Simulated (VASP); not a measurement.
# MnS (Fm-3m) in VASP: single point with PBE

Aim: the single point of MnS with PBE.

Program: VASP 6.6.1. These are calculated values, not measurements. Logs are shortened: lines on timing, memory, paths and dates and some standing lists are left out, and cuts for length are marked.

## Step 1: The cell of the first run

Symmetry: Fm-3m, No. 225, cubic system. Conventional cell: a = 5.224 Å, b = 5.224 Å, c = 5.224 Å, α = 90.00°, β = 90.00°, γ = 90.00°. Mn (site symmetry m-3m) has 6 S at 2.61 Å within 3.4 Å. S (site symmetry m-3m) has 6 Mn at 2.61 Å within 3.4 Å.

## Step 2: Single point, PBE, collinear spin, ferromagnetic start

Input file INCAR:

```
SYSTEM = MnS
PREC = Accurate ; ENCUT = 500
EDIFF = 1E-6 ; ISMEAR = 0
SIGMA = 0.05 ; LREAL = .FALSE.
LASPH = .TRUE. ; NELM = 200
ALGO = Normal ; ISIF = 2
LWAVE = .FALSE. ; LCHARG = .FALSE.
ISPIN = 2 ; MAGMOM = 4.68 0
LORBIT = 11 ; LMAXMIX = 4
GGA = PE ; NBANDS = 20
GGA_COMPAT = .FALSE.
```

Input file KPOINTS:

```
Automatic mesh
0
G
  10 10 10
  0 0 0
```

Input file POSCAR:

```
MnS
1.0
    0.0000000000      2.6122498864      2.6122498864
    2.6122498864      0.0000000000      2.6122498864
    2.6122498864      2.6122498864      0.0000000000
Mn S
1 1
Direct
    0.0000000000      0.0000000000      0.0000000000
    0.5000000000      0.5000000000      0.5000000000
```

Potentials or basis: VASP PAW PBE potentials, release 64 (Mn_pv, S).

Run with:

```bash
$ cat potpaw_PBE.64/Mn_pv/POTCAR potpaw_PBE.64/S/POTCAR > POTCAR
$ mpirun -np 1 vasp_std > vasp.out
```

OUTCAR:

```text
SYSTEM = MnS
   PREC = Accurate
   ENCUT = 500
   EDIFF = 1E-6
   ISMEAR = 0
   LREAL = .FALSE.
   LASPH = .TRUE.
   NELM = 200
   ISIF = 2
   ISPIN = 2
   LORBIT = 11
   GGA = PE

 ion  position               nearest neighbor table
   1  0.000  0.000  0.000-   2 2.61   2 2.61   2 2.61   2 2.61   2 2.61   2 2.61
   2  0.500  0.500  0.500-   1 2.61   1 2.61   1 2.61   1 2.61   1 2.61   1 2.61

  LATTYP: Found a face centered cubic cell.
 ALAT       =     5.2244997728

  Lattice vectors:

 A1 = (   0.0000000000,   2.6122498864,   2.6122498864)
 A2 = (   2.6122498864,   0.0000000000,   2.6122498864)
 A3 = (   2.6122498864,   2.6122498864,   0.0000000000)

Analysis of symmetry for initial positions (statically):
=====================================================================
 Subroutine PRICEL returns:
 Original cell was already a primitive cell.

 Routine SETGRP: Setting up the symmetry group for a
 face centered cubic supercell.

 Subroutine GETGRP returns: Found 48 space group operations
 (whereof 48 operations were pure point group operations)
 out of a pool of 48 trial point group operations.

The static configuration has the point symmetry O_h .

Analysis of symmetry for dynamics (positions and initial velocities):
=====================================================================
 Subroutine PRICEL returns:
 Original cell was already a primitive cell.

 Routine SETGRP: Setting up the symmetry group for a
 face centered cubic supercell.

 Subroutine GETGRP returns: Found 48 space group operations
 (whereof 48 operations were pure point group operations)
 out of a pool of 48 trial point group operations.

The dynamic configuration has the point symmetry O_h .

Analysis of structural, dynamic, and magnetic symmetry:
=====================================================================
 Subroutine PRICEL returns:
 Original cell was already a primitive cell.

 Routine SETGRP: Setting up the symmetry group for a
 face centered cubic supercell.

 Subroutine GETGRP returns: Found 48 space group operations
 (whereof 48 operations were pure point group operations)
 out of a pool of 48 trial point group operations.

The overall configuration has the point symmetry O_h .

 Subroutine INISYM returns: Found 48 space group operations
 (whereof 48 operations are pure point group operations),
 and found     1 'primitive' translations

----------------------------------------------------------------------------------------

                                     Primitive cell
[... 113 lines left out ...]
  Fermi-wavevector in a.u.,A,eV,Ry     =   1.327297  2.508227 23.969605  1.761716
  Thomas-Fermi vector in A             =   2.456619
   LORBIT       =     11    0 simple, 1 ext, 2 COOP (PROOUT), +10 PAW based schemes
   GGA     = PE    functional components
   LHFCALC =     F    Hartree Fock is set to
   AEXX    =    0.0000 exact exchange contribution
   IVDW    =     0    specifies the selected vdW correction
   LEPSILON=     F    determine dielectric tensor
   LRPA    =     F    only Hartree local field effects (RPA)
 spin polarized calculation
 Gauss-broadening in eV      SIGMA  =   0.05
  energy-cutoff  :      500.00
  volume of cell :       35.65
 maximum number of plane-waves:       934
   NGX = 13   NGY = 13   NGZ = 13

 number of electron      18.9999987 magnetization       4.7575301

 Free energy of the ion-electron system (eV)
  ---------------------------------------------------
  ext. energy  EPLUGINS =         0.00000000
  ---------------------------------------------------
  free energy    TOTEN  =       -14.06052649 eV

  energy without entropy =      -14.05969664  energy(sigma->0) =      -14.06011157

 E-fermi :   6.5343     XC(G=0): -10.5959

 val. band max:        6.5244250244   @ k =   0.3000   0.2000   0.0000
 cond. band min:       6.5385622565   @ k =   0.5000   0.1000   0.0000
 fundamental gap:      0.0141372321
 Fermi energy:         6.5343196156

 spin component 1

 k-point     1 :       0.0000    0.0000    0.0000
  band No.  band energies     occupation
      1     -44.1778      1.00000
      2     -44.1778      1.00000
      3     -44.1778      1.00000
      4      -7.9737      1.00000
      5       3.1519      1.00000
      6       3.1519      1.00000
[... 541 lines left out ...]
     19      22.0270      0.00000
     20      22.4860      0.00000

 [... further k-points ...]

 spin component 2

 k-point     1 :       0.0000    0.0000    0.0000
  band No.  band energies     occupation
      1     -39.6138      1.00000
      2     -39.6138      1.00000
      3     -39.6138      1.00000
      4      -7.6721      1.00000
      5       4.9071      1.00000
      6       4.9071      1.00000
[... 541 lines left out ...]
     19      22.8779      0.00000
     20      23.3646      0.00000

 [... further k-points ...]

------------------------ aborting loop because EDIFF is reached ----------------------------------------

  FORCE on cell =-STRESS in cart. coord.  units (eV):
  Direction    XX          YY          ZZ          XY          YZ          ZX
  --------------------------------------------------------------------------------------
  -------------------------------------------------------------------------------------
  Total       -0.6989754     -0.6989754     -0.6989754      0.0000000      0.0000000      0.0000000
  in kB      -31.4121974    -31.4121974    -31.4121974      0.0000000      0.0000000      0.0000000
  external PRESSURE =     -31.4121974 kB  Pullay stress =       0.0000000 kB

 VOLUME and BASIS-vectors are now :
 -----------------------------------------------------------------------------
  energy-cutoff  :      500.00
  volume of cell :       35.65
      direct lattice vectors                 reciprocal lattice vectors
     0.000000000  2.612249886  2.612249886    -0.191405884  0.191405884  0.191405884
     2.612249886  0.000000000  2.612249886     0.191405884 -0.191405884  0.191405884
     2.612249886  2.612249886  0.000000000     0.191405884  0.191405884 -0.191405884

 POSITION                                       TOTAL-FORCE (eV/Angst)
 -----------------------------------------------------------------------------------
      0.00000      0.00000      0.00000        -0.000000      0.000000     -0.000000
      2.61225      2.61225      2.61225         0.000000     -0.000000      0.000000
 -----------------------------------------------------------------------------------
    total drift:                               -0.000000      0.000000      0.000000

  FREE ENERGIE OF THE ION-ELECTRON SYSTEM (eV)
  ---------------------------------------------------
  free  energy   TOTEN  =       -14.0605264950 eV

  energy  without entropy=      -14.0596966407  energy(sigma->0) =      -14.06011157

 total charge

# of ion       s       p       d       tot
------------------------------------------
    1        0.213   6.160   4.923  11.297
    2        1.327   2.400   0.000   3.728
--------------------------------------------------
tot          1.540   8.561   4.923  15.024

 magnetization (x)

# of ion       s       p       d       tot
------------------------------------------
    1        0.052   0.039   4.197   4.287
    2        0.027   0.085   0.000   0.112
--------------------------------------------------
tot          0.078   0.124   4.197   4.399
```

OSZICAR:

```text
N       E                     dE             d eps       ncg     rms          rms(c)
DAV:   1     0.155522794472E+03    0.15552E+03   -0.99527E+03  3776   0.955E+02
DAV:   2    -0.719813531287E+01   -0.16272E+03   -0.15285E+03  3968   0.283E+02
DAV:   3    -0.151328779539E+02   -0.79347E+01   -0.78243E+01  4420   0.677E+01
DAV:   4    -0.152278248283E+02   -0.94947E-01   -0.94894E-01  4200   0.764E+00
DAV:   5    -0.152292556193E+02   -0.14308E-02   -0.14308E-02  4276   0.974E-01    0.113E+01
DAV:   6    -0.140284890154E+02    0.12008E+01   -0.45230E+00  4224   0.250E+01    0.101E+01
DAV:   7    -0.140578689858E+02   -0.29380E-01   -0.57573E-01  4144   0.859E+00    0.590E+00
DAV:   8    -0.140639403664E+02   -0.60714E-02   -0.33835E-02  4188   0.155E+00    0.305E+00
DAV:   9    -0.140599280019E+02    0.40124E-02   -0.86641E-03  4068   0.100E+00    0.271E-01
DAV:  10    -0.140603901223E+02   -0.46212E-03   -0.17281E-03  4028   0.295E-01    0.159E-01
DAV:  11    -0.140604692086E+02   -0.79086E-04   -0.15757E-04  4132   0.956E-02    0.110E-01
DAV:  12    -0.140605050697E+02   -0.35861E-04   -0.32022E-05  4184   0.429E-02    0.807E-02
DAV:  13    -0.140605218178E+02   -0.16748E-04   -0.79980E-06  3936   0.242E-02    0.381E-02
DAV:  14    -0.140605255118E+02   -0.36939E-05   -0.70801E-06  3972   0.201E-02    0.593E-03
DAV:  15    -0.140605265339E+02   -0.10221E-05   -0.35959E-07  2660   0.463E-03    0.210E-03
DAV:  16    -0.140605264950E+02    0.38954E-07   -0.29871E-08  2000   0.138E-03
   1 F= -.14060526E+02 E0= -.14060112E+02  d E =-.829854E-03  mag=     4.7576
```

stdout:

```text
POSCAR found type information on POSCAR MnS
 POSCAR found :  2 types and       2 ions
 scaLAPACK will be used
 LDA part: xc-table for (Slater+PW92), standard interpolation
 POSCAR, INCAR and KPOINTS ok, starting setup
 FFT: planning ... GRIDC
 FFT: planning ... GRID_SOFT
 FFT: planning ... GRID
 WAVECAR not read
 entering main loop
```

Run time: 69 s. Hardware: 1 thread of Intel Xeon 8481C, shared host; peak memory 0.2 GiB.

Results:

```yaml
Free_energy: -14.0605 eV
Pressure: -3.1 GPa
Net_moment: 4.76 μB per cell
Site_moments: Mn +4.29; S +0.11 μB
Valence_electrons_inside_the_program's_atomic_spheres: Mn 11.30; S 3.73
```

Caveat: the cell stands under tension; a cell with one magnetic atom can't hold antiferromagnetic order, which such compounds often take; semilocal functionals often make such compounds metallic where correlation or magnetic order opens a gap, which also shifts bond lengths.
